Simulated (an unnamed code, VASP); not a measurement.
**One calculation of Y3W, two programs**

POSCAR

```
Y3W
1.0
    4.5464841361      0.0000000000      0.0000000000
    0.0000000000      4.5464841361      0.0000000000
    0.0000000000      0.0000000000      4.5464841361
Y W
3 1
Direct
    0.0000000000      0.5000000000      0.5000000000
    0.5000000000      0.0000000000      0.5000000000
    0.5000000000      0.5000000000      0.0000000000
    0.0000000000      0.0000000000      0.0000000000
```

Contents of INCAR.step1:

```
PREC = Accurate
ENCUT = 550
ISMEAR = 0
SIGMA = 0.1
LREAL = F
LASPH = T
NELM = 120
NBANDS = 32
GGA = PE
ALGO = Normal
EDIFF = 1E-5
LWAVE = T
LCHARG = F
GGA_COMPAT = F
```

INCAR.step2

```
PREC = Accurate
ENCUT = 550
EDIFF = 1E-6
ISMEAR = 0
SIGMA = 0.1
LREAL = F
LASPH = T
NELM = 120
ALGO = Normal
ISIF = 2
LWAVE = F
LCHARG = T
METAGGA = R2SCAN
LMIXTAU = T
LELF = T
LVHAR = T
NBANDS = 32
ISTART = 1
GGA_COMPAT = F
```

KPOINTS

```
Automatic mesh
0
Gamma
  4 4 4
```

Input for the unnamed code:

```yaml
crystal:
  lattice:
    - [4.5464841361, 0.0, 0.0]
    - [0.0, 4.5464841361, 0.0]
    - [0.0, 0.0, 4.5464841361]
  atoms:
    - { symbol: "Y", position: [0.0, 0.5, 0.5] }
    - { symbol: "Y", position: [0.5, 0.0, 0.5] }
    - { symbol: "Y", position: [0.5, 0.5, 0.0] }
    - { symbol: W, position: [0.0, 0.0, 0.0] }
basis:
  ecutwfc: 500
kpoints:
  mp_grid: { grid: [4, 4, 4] }
hamiltonian:
  xc: r2scan
scf:
  occupations: { method: gaussian, width: 0.1 }
  lower_state_search: "off"
output:
  forces: true
  stress: true
  eigenvalues: true
```

Alike in both runs: task single point; functional r2SCAN; k mesh 4 × 4 × 4; occupations gaussian, width 0.1 eV; no spin polarisation.

|  | VASP | unnamed code |
| --- | --- | --- |
| version | VASP 6.6.1 | unnamed code |
| potentials or method | VASP PAW PBE potentials, release 64 (Y_sv, W_sv) | scalar-relativistic, plane waves, PAW |
| plane-wave cutoff (eV) | 550 | 500 |
| valence electrons in the cell | 47 | 47 |

|  | VASP | unnamed code | unnamed code less VASP |
| --- | --- | --- | --- |
| gap on the k mesh at the Fermi level (eV) | none | none | - |
| pressure (GPa) | 7.6 | 7.6 | -0.07 |

VASP's potentials were made for PBE, not for r2SCAN. A gap of «none» marks a metal or a gap that the smearing closes.

Spin-orbit coupling is off throughout.

Run times:

- unnamed code: 10 s of wall time on 1 thread of an Intel Xeon Platinum 8259CL (Skylake/Cascade Lake), started by `dft run input.yaml --threads 1 --pin off --max-ram 2560MiB --backend cpu --events-out ev --progress --plain --runs-dir out`.

Each run was timed once on a host shared with other jobs, which can slow it. A run may also have computed things that aren't shown. The unnamed code was a development build. These times show the scale of the cost.
